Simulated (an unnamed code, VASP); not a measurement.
**One calculation of Ir, two programs**

```
Ir
1.0
     0.00000    1.86211    1.94850
     1.86211    0.00000    1.94850
     1.86211    1.86211    0.00000
Ir
1
Direct
  0.00000 0.00000 0.00000
```

Change from the starting cell: strain -0.030 along x and y, +0.015 along z, atoms carried along.

Alike in both runs: task single point; functional PBEsol; k mesh 22 × 22 × 22; occupations gaussian, width 0.15 eV; no spin polarisation.

|  | VASP | unnamed code |
| --- | --- | --- |
| version | VASP 6.6.1 | unnamed code |
| potentials or method | VASP PAW PBE potentials, release 64 (Ir) | scalar-relativistic, plane waves, PAW |
| plane-wave cutoff (eV) | 520 | 420 |
| valence electrons in the cell | 9 | 17 |

The unnamed code gave:

```
gap on the k mesh at the Fermi level (eV)                     : none
pressure (GPa)                                                : 17.3
traceless stress, the component that is largest in VASP (GPa) : -13.27
```

Q: Which values does VASP return?

A: gap on the k mesh at the Fermi level (eV): none; pressure (GPa): 20.3; traceless stress, the component that is largest in VASP (GPa): -13.21.

VASP's potentials were made for PBE, not for PBEsol. A gap of «none» marks a metal or a gap that the smearing closes. VASP's potentials hold 9 valence electrons a cell and the unnamed code's 17, so a difference there can come from the potentials and not from the codes.

Spin-orbit coupling is off throughout.

Run times:

- unnamed code: 8.3 s of wall time on 1 thread of an Intel Xeon Platinum 8259CL (Skylake/Cascade Lake), started by `dft run input.yaml --threads 1 --pin off --max-ram 2560MiB --backend cpu --events-out ev --progress --plain --runs-dir out`.

Each time is that of a single run on a shared host, so it is rough. A run may also have computed things that aren't shown. The unnamed code was a development build. These times show the scale of the cost.
